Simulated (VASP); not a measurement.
CsI: single point with LDA

CsI:

```
Cs I
1.0
     0.00000    4.06746    4.06746
     4.06746    0.00000    4.06746
     4.06746    4.06746    0.00000
Cs I
1 1
Cartesian
  0.0000 0.0000 0.0000
  4.0675 4.0675 4.0675
```

```json
{
  "Program": "VASP 6.6.1",
  "Task": "single point",
  "Functional": "LDA",
  "Potentials or basis": "VASP PAW LDA potentials, release 64 (Cs_sv, I)",
  "Cutoff": "500 eV",
  "k mesh": "4 × 4 × 4",
  "Occupations": "gaussian, width 0.1 eV",
  "Spin": "no spin polarisation"
}
```

```yaml
Pressure: -1.7 GPa
Band_gap_on_the_k_mesh: 3.33 eV
```

Levels at points of the mesh, in eV from the valence-band top:
| k point | band 4 | band 5 | band 6 | band 7 | band 8 | band 9 | band 10 | band 11 | band 12 | band 13 |
| --- | --- | --- | --- | --- | --- | --- | --- | --- | --- | --- |
| (0.00, 0.00, 0.00) | -6.95 | -6.95 | 0.00 | 0.00 | 0.00 | 3.33 | 5.45 | 5.45 | 5.45 | 5.98 |
| (0.50, 0.00, 0.00) | -6.95 | -6.93 | -0.66 | -0.25 | -0.25 | 5.33 | 5.78 | 6.89 | 6.89 | 7.75 |
| (0.50, 0.50, 0.00) | -6.99 | -6.99 | -0.30 | -0.10 | -0.10 | 4.35 | 5.24 | 6.67 | 6.80 | 7.06 |

Wall time 14 s on 1 thread of Intel(R) Xeon(R) Platinum 8488C (Sapphire Rapids), with other jobs on the host, peak memory 0.2 GiB.

Caveat: spin-orbit coupling is left out, which moves the levels of the heavy elements.
